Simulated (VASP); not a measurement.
# NdH3 (Pm-3m) in VASP: a series of runs

The runs below take NdH3 through single point, relaxation of cell and atoms, with PBE.

All numbers are computed with VASP 6.6.1; they aren't measurements. Logs are shortened: lines on timing, memory, paths and dates and some standing lists are left out, and cuts for length are marked.

### 1 The cell of the first run

The structure is cubic, space group Pm-3m (No. 221). The conventional cell has a = 3.935 Å, b = 3.935 Å, c = 3.935 Å, α = 90.00°, β = 90.00°, γ = 90.00°. Nd (site symmetry m-3m) has 6 H at 1.97 Å within 2.6 Å. Within 2.6 Å of H (site symmetry 4/mmm) lie 2 Nd at 1.97 Å.

The cell was generated, and may not be a known phase.

### 2 Single point, PBE

Contents of INCAR:

```
ALGO = Normal
EDIFF = 1E-6
ENCUT = 600
GGA = PE
GGA_COMPAT = False
ISIF = 2
ISMEAR = 0
LASPH = True
LCHARG = False
LMAXMIX = 6
LREAL = False
LWAVE = False
NBANDS = 16
NELM = 200
PREC = Accurate
SIGMA = 0.1
```

Contents of KPOINTS:

```
k-points
0
Gamma
  4 4 4
```

Contents of POSCAR:

```
NdH3
1.0
    3.9353889900      0.0000000000      0.0000000000
    0.0000000000      3.9353889900      0.0000000000
    0.0000000000      0.0000000000      3.9353889900
Nd H
1 3
Direct
    0.0000000000      0.0000000000      0.0000000000
    0.5000000000      0.0000000000      0.0000000000
    0.0000000000      0.5000000000      0.0000000000
    0.0000000000      0.0000000000      0.5000000000
```

Potentials or basis: VASP PAW PBE potentials, release 64 (Nd, H).

The run is started by

```console
cat potpaw_PBE.64/Nd/POTCAR potpaw_PBE.64/H/POTCAR > POTCAR
mpirun -np 1 vasp_std > vasp.out
```

OUTCAR:

```text
EDIFF = 1E-6
   ENCUT = 600
   GGA = PE
   ISIF = 2
   ISMEAR = 0
   LASPH = True
   LREAL = False
   NELM = 200
   PREC = Accurate

 ion  position               nearest neighbor table
   1  0.000  0.000  0.000-   2 1.97   3 1.97   4 1.97   4 1.97   3 1.97   2 1.97
   2  0.500  0.000  0.000-   1 1.97   1 1.97
   3  0.000  0.500  0.000-   1 1.97   1 1.97
   4  0.000  0.000  0.500-   1 1.97   1 1.97

  LATTYP: Found a simple cubic cell.
 ALAT       =     3.9353889900

  Lattice vectors:

 A1 = (   3.9353889900,   0.0000000000,   0.0000000000)
 A2 = (   0.0000000000,   3.9353889900,   0.0000000000)
 A3 = (   0.0000000000,   0.0000000000,   3.9353889900)

Analysis of symmetry for initial positions (statically):
=====================================================================
 Subroutine PRICEL returns:
 Original cell was already a primitive cell.

 Routine SETGRP: Setting up the symmetry group for a
 simple cubic supercell.

 Subroutine GETGRP returns: Found 48 space group operations
 (whereof 48 operations were pure point group operations)
 out of a pool of 48 trial point group operations.

The static configuration has the point symmetry O_h .

Analysis of symmetry for dynamics (positions and initial velocities):
=====================================================================
 Subroutine PRICEL returns:
 Original cell was already a primitive cell.

 Routine SETGRP: Setting up the symmetry group for a
 simple cubic supercell.

 Subroutine GETGRP returns: Found 48 space group operations
 (whereof 48 operations were pure point group operations)
 out of a pool of 48 trial point group operations.

The dynamic configuration has the point symmetry O_h .

 Subroutine INISYM returns: Found 48 space group operations
 (whereof 48 operations are pure point group operations),
 and found     1 'primitive' translations

----------------------------------------------------------------------------------------

                                     Primitive cell

  volume of cell :      60.9485

  direct lattice vectors                    reciprocal lattice vectors
     3.935388990  0.000000000  0.000000000     0.254104487  0.000000000  0.000000000
     0.000000000  3.935388990  0.000000000     0.000000000  0.254104487  0.000000000
     0.000000000  0.000000000  3.935388990     0.000000000  0.000000000  0.254104487

  length of vectors
[... 72 lines left out ...]
   LREAL  =      F    real-space projection
   EDIFFG = 0.1E-04   stopping-criterion for IOM
   NSW    =      0    number of steps for IOM
   IBRION =     -1    ionic relax: 0-MD 1-quasi-New 2-CG
   NFREE  =      0    steps in history (QN), initial steepest desc. (CG)
   ISIF   =      2    stress and relaxation
   ISYM   =      2    0-nonsym 1-usesym 2-fastsym
   POTIM  = 0.5000    time-step for ionic-motion
   TEBEG  =    0.0;   TEEND  =   0.0 temperature during run
   PSTRESS=    0.0 pullay stress
   NELECT =      17.0000    total number of electrons
   NUPDOWN=      -1.0000    fix difference up-down
   EMIN   =  10.00;   EMAX   =-10.00  energy-range for DOS
   EFERMI =   0.00;   METHOD = LEGACY
   ISMEAR =     0;   SIGMA  =   0.10  broadening in eV -4-tet -1-fermi 0-gaus
   EFERMI_NEDOS =   21; number of points for ismear=-14 and -15
   IALGO  =     38    algorithm
   IMIX   =      4    mixing-type and parameters
     AMIX     =   0.40;   BMIX     =  1.00
     AMIX_MAG =   1.60;   BMIX_MAG =  1.00
  volume/ion in A,a.u.               =      15.24       102.83
  Fermi-wavevector in a.u.,A,eV,Ry     =   1.069638  2.021323 15.566771  1.144125
  Thomas-Fermi vector in A             =   2.205323
   LORBIT       =      0    0 simple, 1 ext, 2 COOP (PROOUT), +10 PAW based schemes
   GGA     = PE    functional components
   LHFCALC =     F    Hartree Fock is set to
   AEXX    =    0.0000 exact exchange contribution
   IVDW    =     0    specifies the selected vdW correction
   LEPSILON=     F    determine dielectric tensor
   LRPA    =     F    only Hartree local field effects (RPA)
 non-spin polarized calculation
 Gauss-broadening in eV      SIGMA  =   0.10
  energy-cutoff  :      600.00
  volume of cell :       60.95
 maximum number of plane-waves:      2048
 NGX is ok and might be reduce to    32
   NGX = 15   NGY = 15   NGZ = 15

 number of electron      17.0000006 magnetization

 Free energy of the ion-electron system (eV)
  ---------------------------------------------------
  ext. energy  EPLUGINS =         0.00000000
  ---------------------------------------------------
  free energy    TOTEN  =       -13.85040738 eV

  energy without entropy =      -13.67704604  energy(sigma->0) =      -13.76372671

 E-fermi :   1.6166     XC(G=0):  -7.9441

 val. band max:        1.6147796285   @ k =   0.2500   0.2500   0.0000
 cond. band min:       1.6173155717   @ k =   0.0000   0.0000   0.0000
 fundamental gap:      0.0025359432
 Fermi energy:         1.6165640413

 k-point     1 :       0.0000    0.0000    0.0000
  band No.  band energies     occupation
      1     -35.2658      2.00000
      2     -16.4123      2.00000
      3     -16.4123      2.00000
      4     -16.4123      2.00000
      5      -3.9723      2.00000
      6      -3.2779      2.00000
[... 167 lines left out ...]
      3     -16.9610      2.00000
      4     -16.9610      2.00000
      5       0.0286      2.00000
      6       0.0286      2.00000
[... 8 lines left out ...]
     15       2.9358      0.00000
     16       2.9358      0.00000

------------------------ aborting loop because EDIFF is reached ----------------------------------------

  FORCE on cell =-STRESS in cart. coord.  units (eV):
  Direction    XX          YY          ZZ          XY          YZ          ZX
  --------------------------------------------------------------------------------------
  -------------------------------------------------------------------------------------
  Total        5.8501465      5.8501465      5.8501465     -0.0000000     -0.0000000      0.0000000
  in kB      153.7851239    153.7851239    153.7851239     -0.0000000     -0.0000000      0.0000000
  external PRESSURE =     153.7851239 kB  Pullay stress =       0.0000000 kB

 VOLUME and BASIS-vectors are now :
 -----------------------------------------------------------------------------
  energy-cutoff  :      600.00
  volume of cell :       60.95
      direct lattice vectors                 reciprocal lattice vectors
     3.935388990  0.000000000  0.000000000     0.254104487  0.000000000  0.000000000
     0.000000000  3.935388990  0.000000000     0.000000000  0.254104487  0.000000000
     0.000000000  0.000000000  3.935388990     0.000000000  0.000000000  0.254104487

 POSITION                                       TOTAL-FORCE (eV/Angst)
 -----------------------------------------------------------------------------------
      0.00000      0.00000      0.00000         0.000000      0.000000      0.000000
      1.96769      0.00000      0.00000         0.000000      0.000000      0.000000
      0.00000      1.96769      0.00000         0.000000      0.000000      0.000000
      0.00000      0.00000      1.96769         0.000000      0.000000      0.000000
 -----------------------------------------------------------------------------------
    total drift:                                0.000000     -0.000000     -0.000000

  FREE ENERGIE OF THE ION-ELECTRON SYSTEM (eV)
  ---------------------------------------------------
  free  energy   TOTEN  =       -13.8504073782 eV

  energy  without entropy=      -13.6770460404  energy(sigma->0) =      -13.76372671
```

It took 48 s on 1 thread of Intel Xeon 8259CL, shared host; peak memory 0.18 GiB.

What came out:

```
Free energy            : -13.8504 eV
Pressure               : 15.4 GPa
Band gap on the k mesh : zero (an odd number of electrons rules out a gap without spin polarisation)
```

Caveat: the k points lie up to 0.40 Å⁻¹ apart, too coarse for converged energies and pressures of a metal; spin-orbit coupling is left out, which moves the levels of the heavy elements; an odd number of electrons without spin polarisation forces a metal; a magnetic or distorted state may lie lower; semilocal functionals describe open f shells poorly, which spoils levels, moments and volumes. Spin polarisation is off, so any magnetic state and its effect on volume and gap are missing.

### 3 Single point, PBE

This run uses another cell than the first one, of 22.62 Å³/atom.

Contents of INCAR:

```
  ALGO = Normal
  EDIFF = 1E-6
  ENCUT = 600
  GGA = PE
  GGA_COMPAT = F
  ISIF = 2
  ISMEAR = 0
  LASPH = T
  LCHARG = F
  LMAXMIX = 6
  LREAL = F
  LWAVE = F
  NBANDS = 16
  NELM = 200
  PREC = Accurate
  SIGMA = 0.1
```

KPOINTS is that of step 2.

Contents of POSCAR:

```
NdH3
1.0
    4.4892655095      0.0000000000      0.0000000000
    0.0000000000      4.4892655095      0.0000000000
    0.0000000000      0.0000000000      4.4892655095
Nd H
1 3
Direct
    0.0000000000      0.0000000000      0.0000000000
    0.5000000000      0.0000000000      0.0000000000
    0.0000000000      0.5000000000      0.0000000000
    0.0000000000      0.0000000000      0.5000000000
```

Potentials or basis: VASP PAW PBE potentials, release 64 (Nd, H).

The run is started by

```console
cat potpaw_PBE.64/Nd/POTCAR potpaw_PBE.64/H/POTCAR > POTCAR
mpirun -np 1 vasp_std > vasp.out
```

Wall time 66 s (1 thread of Intel Xeon 8259CL, shared host); peak memory 0.22 GiB.

It converged, with:

```yaml
Free_energy: -14.9540 eV
Pressure: -0.8 GPa
Band_gap_on_the_k_mesh: zero (an odd number of electrons rules out a gap without spin polarisation)
```

Levels at points of the mesh, in eV from the Fermi level:
```csv
k point,band 7,band 8,band 9,band 10,band 11,band 12
"(0.00, 0.00, 0.00)",-3.30,-0.01,-0.01,-0.01,0.13,0.13
"(0.50, 0.00, 0.00)",-1.91,-0.03,0.01,0.01,0.15,0.15
"(0.50, 0.50, 0.00)",-1.73,-0.01,-0.01,0.04,0.16,0.33
"(0.50, 0.50, 0.50)",-1.59,0.03,0.03,0.03,0.31,0.60
```

Caveat: spin-orbit coupling is left out, which moves the levels of the heavy elements; an odd number of electrons without spin polarisation forces a metal; a magnetic or distorted state may lie lower; semilocal functionals describe open f shells poorly, which spoils levels, moments and volumes. Spin polarisation is off, so any magnetic state and its effect on volume and gap are missing.

(Continued in part 2 of 2.)
